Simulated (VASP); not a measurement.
Ga2PdS2:

```
CELL_PARAMETERS angstrom
2.18969 1.26422 6.08410
-2.18969 1.26422 6.08410
0.00000 -2.52843 6.08410
ATOMIC_POSITIONS crystal
Ga 0.77183 0.77183 0.77183
Ga 0.22817 0.22817 0.22817
Pd 0.50000 0.50000 0.50000
S 0.11201 0.11201 0.11201
S 0.88799 0.88799 0.88799
```

The cell was generated, and may not be a known phase.

| Item | Value |
| --- | --- |
| Program | VASP 6.6.1 |
| Task | relaxation of cell and atoms |
| Functional | PBE |
| Potentials or basis | VASP PAW PBE potentials, release 64 (Ga_d, Pd, S) |
| Cutoff | 500 eV |
| k mesh | 3 × 3 × 3 |
| Occupations | gaussian, width 0.15 eV |
| Spin | no spin polarisation |

At the start: pressure 15.6 GPa; volume 20.21 Å³/atom.

Q: How do energy, volume and symmetry change on relaxing?

A: Over 17 steps the energy falls by 384.1 meV/atom and the volume is 21.95 Å³/atom (+8.6 %); space group R-3m (No. 166, to 0.1 Å) before and after.

Step by step:
```csv
step,energy change (eV),largest force (eV/Å),pressure (GPa),volume (Å³)
1,0.0000,5.2194,15.65,101.05
2,-1.1906,0.6503,-7.30,132.27
3,-1.7095,0.4996,-2.80,117.34
4,-1.7110,0.5461,-2.62,116.97
5,-1.7117,0.6081,-2.36,116.49
6,-1.8430,0.4819,-0.27,112.08
7,-1.8614,0.4333,1.05,109.92
8,-1.8846,0.1887,0.12,111.31
9,-1.8885,0.1918,-0.40,112.17
10,-1.8948,0.1647,-0.14,111.56
11,-1.9014,0.0877,0.62,109.95
12,-1.9050,0.0843,0.53,110.02
13,-1.9128,0.0946,0.19,110.21
14,-1.9131,0.2150,-0.45,110.57
15,-1.9157,0.1536,-0.14,110.39
16,-1.9183,0.1114,-0.04,110.20
17,-1.9205,0.0165,0.22,109.76
```

Final structure:
```
Ga Pd S
1.0
     2.19015    1.26448    6.60580
    -2.19015    1.26448    6.60580
     0.00000   -2.52897    6.60580
Ga Pd S
2 1 2
Cartesian
  0.0000 0.0000 15.3145
  0.0000 0.0000 4.5029
  0.0000 0.0000 9.9087
  0.0000 0.0000 1.9005
  0.0000 0.0000 17.9169
```

Caveat: the k points lie up to 0.56 Å⁻¹ apart in the final cell, too coarse for converged energies and pressures of a metal.

Run time: the PBE cell relaxation behind this (5 atoms in its input) took 7.6 min (wall time) on one MPI rank of Intel Xeon 8481C. Command: `mpirun -np 1 vasp_std > vasp.out`. The host was shared with other jobs.
